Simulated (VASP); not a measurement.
# Ba (P6_3/mmc) in VASP: single point with r2SCAN

Aim: the single point of Ba with r2SCAN.

All numbers are computed with VASP 6.6.1; they aren't measurements. Logs are shortened: lines on timing, memory, paths and dates and some standing lists are left out, and cuts for length are marked.

## 1. The cell of the first run

The structure is hexagonal, space group P6_3/mmc (No. 194). The conventional cell has a = 4.512 Å, b = 4.512 Å, c = 7.496 Å, α = 90.00°, β = 90.00°, γ = 120.00°.

This isn't the form of Ba at room conditions, which is bcc.

## 2. Single point, r2SCAN

File POSCAR:

```
Ba
1.0
    4.5116955057      0.0000000000      0.0000000000
   -2.2558477528      3.9072429221      0.0000000000
    0.0000000000      0.0000000000      7.4963526249
Ba
2
Direct
    0.3333333333      0.6666666667      0.2500000000
    0.6666666667      0.3333333333      0.7500000000
```

File INCAR.step1:

```
SYSTEM = Ba
ALGO     = Normal         ! electronic algorithm
EDIFF    = 1E-4           ! SCF threshold, eV
ENCUT    = 520            ! plane-wave cutoff, eV
GGA      = PE             ! functional
ISMEAR   = 0              ! smearing method
LASPH    = .True.         ! aspherical terms in the spheres
LCHARG   = .False.        ! write CHGCAR
LREAL    = .False.        ! projectors in reciprocal space
LWAVE    = .True.         ! write WAVECAR
NBANDS   = 17             ! bands
NELM     = 60             ! most SCF steps
PREC     = Accurate       ! precision mode
SIGMA    = 0.1            ! smearing width, eV
```

File INCAR.step2:

```
SYSTEM = Ba
ALGO     = Normal         ! electronic algorithm
EDIFF    = 1E-6           ! SCF threshold, eV
ENCUT    = 520            ! plane-wave cutoff, eV
ISIF     = 2              ! what is computed and relaxed
ISMEAR   = 0              ! smearing method
ISTART   = 1            
LASPH    = .True.         ! aspherical terms in the spheres
LCHARG   = .True.         ! write CHGCAR
LELF     = .True.         ! ELF
LMIXTAU  = .True.       
LREAL    = .False.        ! projectors in reciprocal space
LVHAR    = .True.       
LWAVE    = .False.        ! write WAVECAR
METAGGA  = R2SCAN         ! meta-GGA
NBANDS   = 17             ! bands
NELM     = 60             ! most SCF steps
PREC     = Accurate       ! precision mode
SIGMA    = 0.1            ! smearing width, eV
```

File KPOINTS:

```
k-points
0
Gamma
  12 12 6
  0 0 0
```

Potentials or basis: VASP PAW PBE potentials, release 64 (Ba_sv).

Run with:

```sh
$ cat potpaw_PBE.64/Ba_sv/POTCAR > POTCAR
$ cp INCAR.step1 INCAR
$ mpirun -np 1 vasp_std > vasp.out
$ cp INCAR.step2 INCAR
$ mpirun -np 1 vasp_std > vasp.out
```

OUTCAR:

```text
SYSTEM = Ba
   EDIFF = 1E-6
   ENCUT = 520
   ISIF = 2
   ISMEAR = 0
   ISTART = 1
   LASPH = .True.
   LREAL = .False.
   METAGGA = R2SCAN
   NELM = 60
   PREC = Accurate

 ion  position               nearest neighbor table
   1  0.333  0.667  0.250-   2 4.56   2 4.56   2 4.56   2 4.56   2 4.56   2 4.56
   2  0.667  0.333  0.750-   1 4.56   1 4.56   1 4.56   1 4.56   1 4.56   1 4.56

  LATTYP: Found a hexagonal cell.
 ALAT       =     4.5116955057
 C/A-ratio  =     1.6615378000

  Lattice vectors:

 A1 = (   4.5116955057,   0.0000000000,   0.0000000000)
 A2 = (  -2.2558477528,   3.9072429221,   0.0000000000)
 A3 = (   0.0000000000,   0.0000000000,   7.4963526249)

Analysis of symmetry for initial positions (statically):
=====================================================================
 Subroutine PRICEL returns:
 Original cell was already a primitive cell.

 Routine SETGRP: Setting up the symmetry group for a
 hexagonal supercell.

 Subroutine GETGRP returns: Found 24 space group operations
 (whereof 12 operations were pure point group operations)
 out of a pool of 24 trial point group operations.

The static configuration has the point symmetry D_3d.
 The point group associated with its full space group is D_6h.

Analysis of symmetry for dynamics (positions and initial velocities):
=====================================================================
 Subroutine PRICEL returns:
 Original cell was already a primitive cell.

 Routine SETGRP: Setting up the symmetry group for a
 hexagonal supercell.

 Subroutine GETGRP returns: Found 24 space group operations
 (whereof 12 operations were pure point group operations)
 out of a pool of 24 trial point group operations.

The dynamic configuration has the point symmetry D_3d.
 The point group associated with its full space group is D_6h.

 Subroutine INISYM returns: Found 24 space group operations
 (whereof 12 operations are pure point group operations),
 and found     1 'primitive' translations

----------------------------------------------------------------------------------------

                                     Primitive cell

  volume of cell :     132.1479

  direct lattice vectors                    reciprocal lattice vectors
     4.511695506  0.000000000  0.000000000     0.221646164  0.127967472  0.000000000
    -2.255847753  3.907242922  0.000000000     0.000000000  0.255934944  0.000000000
     0.000000000  0.000000000  7.496352625     0.000000000  0.000000000  0.133398207

  length of vectors
     4.511695506  4.511695506  7.496352625     0.255934944  0.255934944  0.133398207

  position of ions in fractional coordinates (direct lattice)
     0.333333333  0.666666667  0.250000000
     0.666666667  0.333333333  0.750000000

  ion indices of the primitive-cell ions
   primitive index   ion index
                 1           1
                 2           2

----------------------------------------------------------------------------------------

 KPOINTS: k-points

Automatic generation of k-mesh.
 Grid dimensions read from file:
 generate k-points for:   12   12    6

 Generating k-lattice:

  Cartesian coordinates                     Fractional coordinates (reciprocal lattice)
     0.018470514  0.010663956  0.000000000     0.083333333  0.000000000  0.000000000
     0.000000000  0.021327912  0.000000000     0.000000000  0.083333333  0.000000000
     0.000000000  0.000000000  0.022233035     0.000000000  0.000000000  0.166666667

  Length of vectors
     0.021327912  0.021327912  0.022233035

  Shift w.r.t. Gamma in fractional coordinates (k-lattice)
     0.000000000  0.000000000  0.000000000

 Subroutine IBZKPT returns following result:
 ===========================================

 Found     76 irreducible k-points:

 Following reciprocal coordinates:
            Coordinates               Weight
  0.000000  0.000000  0.000000      1.000000
  0.083333  0.000000  0.000000      6.000000
  0.166667 -0.000000  0.000000      6.000000
  0.250000 -0.000000  0.000000      6.000000
  0.333333 -0.000000  0.000000      6.000000
  0.416667 -0.000000  0.000000      6.000000
[... 16 lines left out ...]
  0.250000 -0.000000  0.166667     12.000000
  0.333333 -0.000000  0.166667     12.000000
 [... further k-points ...]
   k-points           NKPTS =     76   k-points in BZ     NKDIM =     76   number of bands    NBANDS=     17
   number of dos      NEDOS =    301   number of ions     NIONS =      2
   total plane-waves  NPLWV =  72576
   dimension x,y,z NGX =    36 NGY =   36 NGZ =   56
   dimension x,y,z NGXF=    72 NGYF=   72 NGZF=  112
   ions per type =               2
   NGX,Y,Z   is equivalent  to a cutoff of  13.27, 13.27, 12.42 a.u.
   NGXF,Y,Z  is equivalent  to a cutoff of  26.53, 26.53, 24.84 a.u.
 SYSTEM =  Ba
   PREC   = accura    normal or accurate (medium, high low for compatibility)
   ISTART =      1    job   : 0-new  1-cont  2-samecut
   ICHARG =      0    charge: 1-file 2-atom 10-const
   ISPIN  =      1    spin polarized calculation?
   LNONCOLLINEAR =      F non collinear calculations
   LSORBIT =      F    spin-orbit coupling
   LASPH  =      T    aspherical Exc in radial PAW
   ENCUT  =  520.0 eV  38.22 Ry    6.18 a.u.   8.39  8.39 13.94*2*pi/ulx,y,z
   NELM   =     60;   NELMIN=  2; NELMDL=  0     # of ELM steps
   EDIFF  = 0.1E-05   stopping-criterion for ELM
   LREAL  =      F    real-space projection
   EDIFFG = 0.1E-04   stopping-criterion for IOM
   NSW    =      0    number of steps for IOM
   IBRION =     -1    ionic relax: 0-MD 1-quasi-New 2-CG
   NFREE  =      0    steps in history (QN), initial steepest desc. (CG)
   ISIF   =      2    stress and relaxation
   ISYM   =      2    0-nonsym 1-usesym 2-fastsym
   POTIM  = 0.5000    time-step for ionic-motion
   TEBEG  =    0.0;   TEEND  =   0.0 temperature during run
   PSTRESS=    0.0 pullay stress
   NELECT =      20.0000    total number of electrons
   NUPDOWN=      -1.0000    fix difference up-down
   EMIN   =  10.00;   EMAX   =-10.00  energy-range for DOS
   EFERMI =   0.00;   METHOD = LEGACY
   ISMEAR =     0;   SIGMA  =   0.10  broadening in eV -4-tet -1-fermi 0-gaus
   EFERMI_NEDOS =   21; number of points for ismear=-14 and -15
   IALGO  =     38    algorithm
   IMIX   =      4    mixing-type and parameters
     AMIX     =   0.40;   BMIX     =  1.00
     AMIX_MAG =   1.60;   BMIX_MAG =  1.00
  volume/ion in A,a.u.               =      66.07       445.89
  Fermi-wavevector in a.u.,A,eV,Ry     =   0.872432  1.648657 10.355898  0.761137
  Thomas-Fermi vector in A             =   1.991680
   LORBIT       =      0    0 simple, 1 ext, 2 COOP (PROOUT), +10 PAW based schemes
   METAGGA = R2SCAN    functional components
   LHFCALC =     F    Hartree Fock is set to
   AEXX    =    0.0000 exact exchange contribution
   IVDW    =     0    specifies the selected vdW correction
   LEPSILON=     F    determine dielectric tensor
   LRPA    =     F    only Hartree local field effects (RPA)
 non-spin polarized calculation
 Gauss-broadening in eV      SIGMA  =   0.10
  energy-cutoff  :      520.00
  volume of cell :      132.15
 maximum number of plane-waves:      3628
 NGX is ok and might be reduce to    36
   NGX = 17   NGY = 17   NGZ = 27

 number of electron      19.9999999 magnetization

 Free energy of the ion-electron system (eV)
  ---------------------------------------------------
  ext. energy  EPLUGINS =         0.00000000
  ---------------------------------------------------
  free energy    TOTEN  =       -52.81004164 eV

  energy without entropy =      -52.79527266  energy(sigma->0) =      -52.80265715

 E-fermi :   1.6032     XC(G=0):  -7.6709

 val. band max:        1.5988505309   @ k =   0.2500   0.0833   0.0000
 cond. band min:       1.6098607670   @ k =   0.3333   0.3333   0.1667
 fundamental gap:      0.0110102361
 Fermi energy:         1.6031623717

 k-point     1 :       0.0000    0.0000    0.0000
  band No.  band energies     occupation
      1     -28.4158      2.00000
      2     -28.3827      2.00000
      3     -13.3655      2.00000
      4     -13.0235      2.00000
      5     -13.0235      2.00000
      6     -12.9754      2.00000
[... 9 lines left out ...]
     16       3.9836      0.00000
     17       4.5743      0.00000

 k-point     2 :       0.0833    0.0000    0.0000
  band No.  band energies     occupation
      1     -28.4136      2.00000
      2     -28.3815      2.00000
      3     -13.3563      2.00000
      4     -13.0463      2.00000
      5     -13.0304      2.00000
      6     -12.9989      2.00000
[... 9 lines left out ...]
     16       4.0882      0.00000
     17       4.3532      0.00000

 k-point     3 :       0.1667   -0.0000    0.0000
  band No.  band energies     occupation
      1     -28.4075      2.00000
      2     -28.3783      2.00000
      3     -13.3299      2.00000
      4     -13.1085      2.00000
      5     -13.0615      2.00000
      6     -13.0486      2.00000
[... 9 lines left out ...]
     16       3.9891      0.00000
     17       4.1716      0.00000

 k-point     4 :       0.2500   -0.0000    0.0000
  band No.  band energies     occupation
      1     -28.3989      2.00000
      2     -28.3743      2.00000
      3     -13.2904      2.00000
      4     -13.1932      2.00000
      5     -13.1433      2.00000
      6     -13.0725      2.00000
[... 9 lines left out ...]
     16       4.3744      0.00000
     17       4.4864      0.00000
[... 343 lines left out ...]
      1     -28.4056      2.00000
      2     -28.3803      2.00000
      3     -13.3112      2.00000
      4     -13.1025      2.00000
      5     -13.0752      2.00000
      6     -13.0446      2.00000
[... 9 lines left out ...]
     16       4.1924      0.00000
     17       4.4297      0.00000

 k-point    23 :       0.2500   -0.0000    0.1667
  band No.  band energies     occupation
      1     -28.3973      2.00000
      2     -28.3759      2.00000
      3     -13.2860      2.00000
      4     -13.1796      2.00000
      5     -13.1528      2.00000
      6     -13.0679      2.00000
[... 9 lines left out ...]
     16       4.5097      0.00000
     17       4.5426      0.00000

 k-point    24 :       0.3333   -0.0000    0.1667
  band No.  band energies     occupation
      1     -28.3885      2.00000
      2     -28.3720      2.00000
      3     -13.3008      2.00000
      4     -13.2417      2.00000
      5     -13.1960      2.00000
      6     -13.0905      2.00000
[... 9 lines left out ...]
     16       4.9392      0.00000
     17       5.0951      0.00000

 [... further k-points ...]
[... 5 lines left out ...]
  --------------------------------------------------------------------------------------
  -------------------------------------------------------------------------------------
  Total        0.0553061      0.0553061      0.0284652      0.0000000     -0.0000000      0.0000000
  in kB        0.6705375      0.6705375      0.3451155      0.0000000     -0.0000000      0.0000000
  external PRESSURE =       0.5620635 kB  Pullay stress =       0.0000000 kB

 VOLUME and BASIS-vectors are now :
 -----------------------------------------------------------------------------
  energy-cutoff  :      520.00
  volume of cell :      132.15
      direct lattice vectors                 reciprocal lattice vectors
     4.511695506  0.000000000  0.000000000     0.221646164  0.127967472  0.000000000
    -2.255847753  3.907242922  0.000000000     0.000000000  0.255934944  0.000000000
     0.000000000  0.000000000  7.496352625     0.000000000  0.000000000  0.133398207

 POSITION                                       TOTAL-FORCE (eV/Angst)
 -----------------------------------------------------------------------------------
     -0.00000      2.60483      1.87409        -0.000000      0.000000      0.000000
      2.25585      1.30241      5.62226         0.000000     -0.000000      0.000000
 -----------------------------------------------------------------------------------
    total drift:                                0.000000     -0.000000      0.000000

  FREE ENERGIE OF THE ION-ELECTRON SYSTEM (eV)
  ---------------------------------------------------
  free  energy   TOTEN  =       -52.8100416381 eV

  energy  without entropy=      -52.7952726555  energy(sigma->0) =      -52.80265715
```

Wall time 5.5 min (1 thread of Intel Xeon 6975P-C (Granite Rapids), shared host); peak memory 0.36 GiB.

What came out:

| Item | Value |
| --- | --- |
| Free energy | -52.8100 eV |
| Pressure | 0.1 GPa |
| Band gap on the k mesh | zero (bands 10 and 11 overlap by 0.41 eV) |

Caveat: the PAW data sets were made with another functional, which shifts forces and pressure a little; spin-orbit coupling is left out, which moves the levels of the heavy elements.
